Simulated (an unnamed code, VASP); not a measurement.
**One calculation of TaTlH4, two programs**

The input INCAR:

```
SYSTEM = TaTlH4
ALGO = Normal
EDIFF = 1E-7
EDIFFG = -0.04
ENCUT = 500
GGA = PE
GGA_COMPAT = .False.
IBRION = 2
ISIF = 3
ISMEAR = 0
LASPH = .True.
LCHARG = .False.
LREAL = .False.
LWAVE = .False.
NELM = 120
NELMIN = 4
NSW = 90
PREC = Accurate
SIGMA = 0.1
```

Contents of KPOINTS:

```
k-points
0
Gamma
  4 4 4
  0 0 0
```

File POSCAR:

```
TaTlH4
1.0
    4.2057738900      0.0000000000      0.0000000000
    0.0000000000      4.2057738900      0.0000000000
    0.0000000000      0.0000000000      5.9478624700
Ta Tl H
1 1 4
Direct
    0.5000000000      0.5000000000      0.5000000000
    0.0000000000      0.0000000000      0.0000000000
    0.5000000000      0.0000000000      0.2500000000
    0.0000000000      0.5000000000      0.7500000000
    0.5000000000      0.0000000000      0.7500000000
    0.0000000000      0.5000000000      0.2500000000
```

Input for the unnamed code:

```yaml
crystal:
  lattice:
    - [4.20577389, 0.0, 0.0]
    - [0.0, 4.20577389, 0.0]
    - [0.0, 0.0, 5.94786247]
  atoms:
    - { symbol: Ta, position: [0.5, 0.5, 0.5] }
    - { symbol: Tl, position: [0.0, 0.0, 0.0] }
    - { symbol: H, position: [0.5, 0.0, 0.25] }
    - { symbol: H, position: [0.0, 0.5, 0.75] }
    - { symbol: H, position: [0.5, 0.0, 0.75] }
    - { symbol: H, position: [0.0, 0.5, 0.25] }
basis:
  ecutwfc: 420
kpoints:
  mp_grid: { grid: [4, 4, 4] }
hamiltonian:
  xc: pbe
scf:
  occupations: { method: gaussian, width: 0.1 }
  lower_state_search: "off"
output:
  forces: true
  stress: true
  eigenvalues: true
relax:
  adjacent_minimum: "off"
  f_tol: 0.04
  max_steps: 70
  cell: { stress_tol: 0.4 }
```

Alike in both runs: task relaxation of cell and atoms; functional PBE; k mesh 4 × 4 × 4; occupations gaussian, width 0.1 eV; no spin polarisation.

|  | VASP | unnamed code |
| --- | --- | --- |
| version | VASP 6.6.1 | unnamed code |
| potentials or method | VASP PAW PBE potentials, release 64 (Ta_sv_GW, Tl_d, H), cutoff 500 eV | scalar-relativistic, plane waves, PAW |
| valence electrons in the cell | 30 | 30 |

VASP gave:

```
gap on the k mesh at the Fermi level, each at its own relaxed structure (eV)  : none
relaxed volume (Å³/atom)                                                      : 11.60
relaxed length of the cell vector where the two differ most in proportion (Å) : 7.237
```

Task: What did the unnamed code give for the same quantities?

Result: gap on the k mesh at the Fermi level, each at its own relaxed structure (eV): none; relaxed volume (Å³/atom): 11.55; relaxed length of the cell vector where the two differ most in proportion (Å): 7.176.

A gap of «none» marks a metal or a gap that the smearing closes.

The k mesh is coarse, so the values compare programs but aren't converged. Spin-orbit coupling is off throughout. Noted on VASP's run: the volume moved by over 15 %.

How long it took:

|  | unnamed code | VASP |
| --- | --- | --- |
| wall time | 30 s | not given |
| run on | 1 thread | 1 core |
| processor | Arm Neoverse V2 | Intel Xeon Platinum 8259CL (Skylake/Cascade Lake) |
| launch command | `dft run input.yaml --threads 1 --pin off --max-ram 2048MiB --backend cpu --events-out ev --progress --plain --runs-dir out` | `mpirun -np 1 vasp_std > vasp.out` |

Each run was timed once on a host shared with other jobs, which can slow it. The unnamed code's time covers its whole relaxation, of 13 steps. The unnamed code was a development build. These times show the scale of the cost.
